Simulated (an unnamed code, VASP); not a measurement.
## C: VASP beside the unnamed code

The input INCAR:

```
SYSTEM = C
ALGO     = Normal         ! electronic algorithm
EDIFF    = 1E-6           ! SCF threshold, eV
ENCUT    = 520            ! plane-wave cutoff, eV
ISIF     = 2              ! what is computed and relaxed
ISMEAR   = 0              ! smearing method
LASPH    = .True.         ! aspherical terms in the spheres
LCHARG   = .False.        ! write CHGCAR
LREAL    = .False.        ! projectors in reciprocal space
LWAVE    = .False.        ! write WAVECAR
NBANDS   = 26             ! bands
NELM     = 100            ! most SCF steps
PREC     = Accurate       ! precision mode
SIGMA    = 0.05           ! smearing width, eV
```

Contents of KPOINTS:

```
k-points
0
Gamma
  12 12 4
  0 0 0
```

POSCAR

```
C
1.0
    2.4606208111      0.0000000000      0.0000000000
   -1.2303104055      2.1309601315      0.0000000000
    0.0000000000      0.0000000000      8.4056584863
C
8
Direct
    0.0000000000      0.0000000000      0.1002408971
    0.0000000000      0.0000000000      0.6002408971
    0.0000000000      0.0000000000      0.3997591029
    0.0000000000      0.0000000000      0.8997591029
    0.3333333333      0.6666666667      0.1498652280
    0.6666666667      0.3333333333      0.6498652280
    0.3333333333      0.6666666667      0.3501347720
    0.6666666667      0.3333333333      0.8501347720
```

Input for the unnamed code:

```yaml
crystal:
  lattice:
    - [2.4606208111, 0.0, 0.0]
    - [-1.2303104055, 2.1309601315, 0.0]
    - [0.0, 0.0, 8.4056584863]
  atoms:
    - { symbol: C, position: [0.0, 0.0, 0.1002408971] }
    - { symbol: C, position: [0.0, 0.0, 0.6002408971] }
    - { symbol: C, position: [0.0, 0.0, 0.3997591029] }
    - { symbol: C, position: [0.0, 0.0, 0.8997591029] }
    - { symbol: C, position: [0.3333333333, 0.6666666667, 0.149865228] }
    - { symbol: C, position: [0.6666666667, 0.3333333333, 0.649865228] }
    - { symbol: C, position: [0.3333333333, 0.6666666667, 0.350134772] }
    - { symbol: C, position: [0.6666666667, 0.3333333333, 0.850134772] }
basis:
  ecutwfc: 520.0
kpoints:
  mp_grid: { grid: [12, 12, 4] }
hamiltonian:
  xc: lda
  pseudopotentials: { kind: paw, paw: { folder: soft_1 } }
scf:
  occupations: { method: gaussian, width: 0.05 }
output:
  forces: true
  stress: true
  eigenvalues: true
```

Change from the starting cell: mode 21 frozen in at +0.060 Å, strain +e along z and -e/2 along x and y +0.0233.

Alike in both runs: task single point; functional LDA; k mesh 12 × 12 × 4; occupations gaussian, width 0.05 eV; no spin polarisation.

```csv
,VASP,unnamed code
version,VASP 6.6.1,unnamed code
potentials or method,"VASP PAW LDA potentials, release 64 (C), cutoff 520 eV","scalar-relativistic, plane waves, PAW"
valence electrons in the cell,32,32
```

VASP gave:

| Item | Value |
| --- | --- |
| gap on the k mesh at the Fermi level (eV) | 1.30 |
| least direct gap on the mesh (eV) | 1.30 |
| pressure (GPa) | 10.1 |
| traceless stress, the component that is largest in VASP (GPa) | -23.77 |
| rms of the force components (eV/Å) | 1.735 |

Estimate the unnamed code's values.

gap on the k mesh at the Fermi level (eV): 1.29; least direct gap on the mesh (eV): 1.29; pressure (GPa): 8.4; traceless stress, the component that is largest in VASP (GPa): -23.17; rms of the force components (eV/Å): 1.720.

LDA's correlation is that of Perdew and Zunger in VASP and of Perdew and Wang (1992) in the unnamed code. Atom by atom the forces differ by 0.015 eV/Å (rms over components).

How long it took:

- unnamed code: 4.2 s of wall time on 2 threads of an Arm Neoverse N1, started by `dft run input.yaml --threads 2 --pin off --max-ram 4096MiB --backend cpu --events-out ev --progress --plain --runs-dir out`.

Each time is that of a single run on a shared host, so it is rough. A time includes anything else that the run computed. The unnamed code was a development build.
